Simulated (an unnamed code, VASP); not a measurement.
## One calculation of Te4Pt, two programs

The input INCAR:

```
PREC     = Accurate       # precision mode
ENCUT    = 400            # plane-wave cutoff, eV
EDIFF    = 1E-6           # SCF threshold, eV
ISMEAR   = 0              # smearing method
SIGMA    = 0.1            # smearing width, eV
LREAL    = F              # projectors in reciprocal space
LASPH    = T              # aspherical terms in the spheres
NELM     = 200            # most SCF steps
ALGO     = Normal         # electronic algorithm
ISIF     = 2              # what is computed and relaxed
LWAVE    = F              # write WAVECAR
LCHARG   = F              # write CHGCAR
MAGMOM   = 0 0 0 0 0 0 0 0 0 0 0 0 0 0 0 # initial moments
LORBIT   = 11             # projections on sites
LSORBIT  = T              # spin-orbit coupling
GGA_COMPAT= F            
LORBMOM  = T            
LMAXMIX  = 4              # l up to which the mixer works
LDIPOL   = T            
IDIPOL   = 3            
DIPOL    = 0.5 0.5 0.500
GGA      = PE             # functional
IVDW     = 12             # dispersion correction
NBANDS   = 49             # bands
NELMDL   = -8
```

Contents of KPOINTS:

```
Automatic mesh
0
Gamma
  9 9 1
```

File POSCAR:

```
Te4Pt
1.0
    4.0533413749      0.0000000000      0.0000000000
   -2.0266706875      3.5102966009      0.0000000000
    0.0000000000      0.0000000000     22.4627295320
Te Pt
4 1
Direct
    0.3333333333      0.6666666667      0.3425743214
    0.6666666667      0.3333333333      0.4352694202
    0.3333333333      0.6666666667      0.5647305800
    0.6666666667      0.3333333333      0.6574256780
    0.0000000000      0.0000000000      0.5000000004
```

Input for the unnamed code:

```yaml
crystal:
  lattice:
    - [4.0533413749, 0.0, 0.0]
    - [-2.0266706875, 3.5102966009, 0.0]
    - [0.0, 0.0, 22.462729532]
  atoms:
    - { symbol: Te, position: [0.3333333333, 0.6666666667, 0.3425743214] }
    - { symbol: Te, position: [0.6666666667, 0.3333333333, 0.4352694202] }
    - { symbol: Pt, position: [0.0, 0.0, 0.5000000004] }
    - { symbol: Te, position: [0.3333333333, 0.6666666667, 0.56473058] }
    - { symbol: Te, position: [0.6666666667, 0.3333333333, 0.657425678] }
basis:
  ecutwfc: 420
kpoints:
  mp_grid: { grid: [9, 9, 1] }
  band_path:
    path:
      - [0.5, 0, 0]
      - [0, 0, 0]
      - [0.3333333333333, 0.3333333333333, 0]
      - [0.5, 0, 0]
    npoints: 12
hamiltonian:
  xc: pbe
  dispersion: d3bj
scf:
  occupations: { method: gaussian, width: 0.1 }
  n_extra_bands: 32
output:
  forces: true
  eigenvalues: true
  populations: true
  fatbands: true
  write_density: true
  write_potential: true
  elf: true
  volumetric_format: npy
magnetization:
  noncollinear: true
  spin_orbit: true
efield:
  axis: 3
  dipole_correction: true
  ramp_width: 0.04
```

Alike in both runs: task single point; functional PBE; dispersion D3(BJ); k mesh 9 × 9 × 1; occupations gaussian, width 0.1 eV; non-collinear spin, spin-orbit coupling.

|  | VASP | unnamed code |
| --- | --- | --- |
| version | VASP 6.6.1 | unnamed code |
| potentials or method | VASP PAW PBE potentials, release 64 (Te, Pt) | plane waves, PAW |
| plane-wave cutoff (eV) | 400 | 420 |
| valence electrons in the cell | 34 | 82 |

VASP gave:

```
rms of the force components (eV/Å) : 0.049
```

Problem. What did the unnamed code give for the same quantities?

Solution. rms of the force components (eV/Å): 0.055.

VASP's potentials hold 34 valence electrons a cell and the unnamed code's 82, so a difference there can come from the potentials and not from the codes. The unnamed code's warnings: xc potential rough in thin density.

How long it took:

- unnamed code: 272 s of wall time on 2 threads of an Intel Xeon Platinum 8259CL (Skylake/Cascade Lake), started by `dft run input.yaml --threads 2 --pin off --max-ram 5632MiB --backend cpu --events-out ev --progress --plain --runs-dir out`.

Each run was timed once on a host shared with other jobs, which can slow it. A run may also have computed things that aren't shown. The unnamed code was a development build. These times show the scale of the cost.
